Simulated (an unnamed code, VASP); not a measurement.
## Two plane-wave programs on Zn

```
Zn
1.0
     4.17130    0.00000    0.00000
    -2.08565    3.61245    0.00000
     0.00000    0.00000    2.56652
Zn
3
Direct
  0.00000 0.00000 0.00000
  0.33333 0.66667 0.50000
  0.66667 0.33333 0.50000
```

Alike in both runs: task single point; functional r2SCAN; k mesh 10 × 10 × 13; occupations fermi-dirac, width 0.1 eV; no spin polarisation.

|  | VASP | unnamed code |
| --- | --- | --- |
| version | VASP 6.6.1 | unnamed code |
| potentials or method | VASP PAW PBE potentials, release 64 (Zn) | plane waves (500 eV) with PAW, scalar-relativistic |
| plane-wave cutoff (eV) | 520 | 500 |
| valence electrons in the cell | 36 | 36 |

|  | VASP | unnamed code | unnamed code less VASP |
| --- | --- | --- | --- |
| pressure (GPa) | 15.1 | 14.5 | -0.61 |
| traceless stress, the component that is largest in VASP (GPa) | -0.52 | -0.37 | +0.151 |

VASP's potentials were made for PBE, not for r2SCAN. The functional is the same, so the differences come from potentials, cutoffs and numerics.

Cost of the runs:

|  | VASP | unnamed code |
| --- | --- | --- |
| wall time | not given | 14 s |
| run on | 1 core | 1 thread |
| processor | Intel Xeon Platinum 8488C (Sapphire Rapids) | Intel Xeon Platinum 8259CL (Skylake/Cascade Lake) |
| launch command | `mpirun -np 1 vasp_std > vasp.out` | `dft run input.yaml --threads 1 --pin off --max-ram 3584MiB --backend cpu --events-out ev --progress --plain --runs-dir out` |

Each time is that of a single run on a shared host, so it is rough. A time includes anything else that the run computed. The unnamed code was a development build.
